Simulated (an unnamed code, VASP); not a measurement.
Rb in VASP and in the unnamed code

File INCAR:

```
PREC = Accurate ; ENCUT = 520
EDIFF = 1E-6 ; ISMEAR = 0
SIGMA = 1.0 ; LREAL = False
LASPH = True ; NELM = 60
ALGO = Normal ; ISIF = 2
LWAVE = False ; LCHARG = False
NBANDS = 10
```

The input KPOINTS:

```
Automatic mesh
0
Gamma
  8 8 8
```

The input POSCAR:

```
Rb
1.0
   -2.6859640533      2.6859640533      2.6859640533
    2.6859640533     -2.6859640533      2.6859640533
    2.6859640533      2.6859640533     -2.6859640533
Rb
1
Direct
    0.0000000000      0.0000000000      0.0000000000
```

Input for the unnamed code:

```yaml
crystal:
  lattice:
    - [-2.6859640533, 2.6859640533, 2.6859640533]
    - [2.6859640533, -2.6859640533, 2.6859640533]
    - [2.6859640533, 2.6859640533, -2.6859640533]
  atoms:
    - { symbol: Rb, position: [0.0, 0.0, 0.0] }
hamiltonian:
  xc: lda
  pseudopotentials:
    kind: paw
    paw:
      Rb: "pseudopotentials/Rb.paw"
basis:
  ecutwfc: 420
  fft_grid_basis: typed
kpoints:
  mp_grid: { grid: [8, 8, 8], shift: [0, 0, 0] }
magnetization:
  spin_polarized: false
scf:
  occupations: { method: gaussian, width: 1.0 }
  lower_state_search: "off"
output:
  stress: true
```

Alike in both runs: task single point; functional LDA; k mesh 8 × 8 × 8; occupations gaussian, width 1 eV; no spin polarisation.

|  | VASP | unnamed code |
| --- | --- | --- |
| version | VASP 6.6.1 | unnamed code |
| potentials or method | VASP PAW LDA potentials, release 64 (Rb_sv), cutoff 520 eV | plane waves (420 eV) with PAW, scalar-relativistic |
| valence electrons in the cell | 9 | 9 |

|  | VASP | unnamed code | unnamed code less VASP |
| --- | --- | --- | --- |
| pressure (GPa) | 0.1 | 0.1 | 0.00 |

LDA's correlation is that of Perdew and Zunger in VASP and of Perdew and Wang (1992) in the unnamed code.

Cost of the runs:

|  | VASP | unnamed code |
| --- | --- | --- |
| wall time | not given | 0.67 s |
| run on | 1 core | 2 threads |
| processor | Intel Xeon 6975P-C | Arm Neoverse V2 |
| launch command | `mpirun -np 1 vasp_std > vasp.out` | `dft run input.yaml --threads 2 --pin off --max-ram 5120MiB --backend cpu --events-out ev --progress --plain --runs-dir out` |

Each time is that of a single run on a shared host, so it is rough. A time includes anything else that the run computed. The unnamed code was a development build.
